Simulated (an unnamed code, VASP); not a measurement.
## Ce: VASP beside the unnamed code

```
Ce
1.0
     0.00000    2.26493    2.26493
     2.26493    0.00000    2.26493
     2.26493    2.26493    0.00000
Ce
1
Direct
  0.00000 0.00000 0.00000
```

Alike in both runs: task single point; functional LDA; k mesh 12 × 12 × 12; occupations fermi-dirac, width 0.2 eV; no spin polarisation.

```csv
,VASP,unnamed code
version,VASP 6.6.1,unnamed code
potentials or method,"VASP PAW LDA potentials, release 64 (Ce), cutoff 500 eV","plane waves (420 eV) with PAW, scalar-relativistic"
valence electrons in the cell,12,12
```

The unnamed code gave:

| Property | Result |
| --- | --- |
| pressure (GPa) | 1.5 |

Estimate VASP's values.

pressure (GPa): 1.0.

LDA's correlation is that of Perdew and Zunger in VASP and of Perdew and Wang (1992) in the unnamed code.

Spin-orbit coupling is off throughout.

Time and hardware:

- unnamed code: 0.93 s of wall time on 2 threads of an Arm Neoverse V1, started by `dft run input.yaml --threads 2 --pin off --max-ram 5120MiB --backend cpu --events-out ev --progress --plain --runs-dir out`.

Each time is that of a single run on a shared host, so it is rough. A run may also have computed things that aren't shown. The unnamed code was a development build.
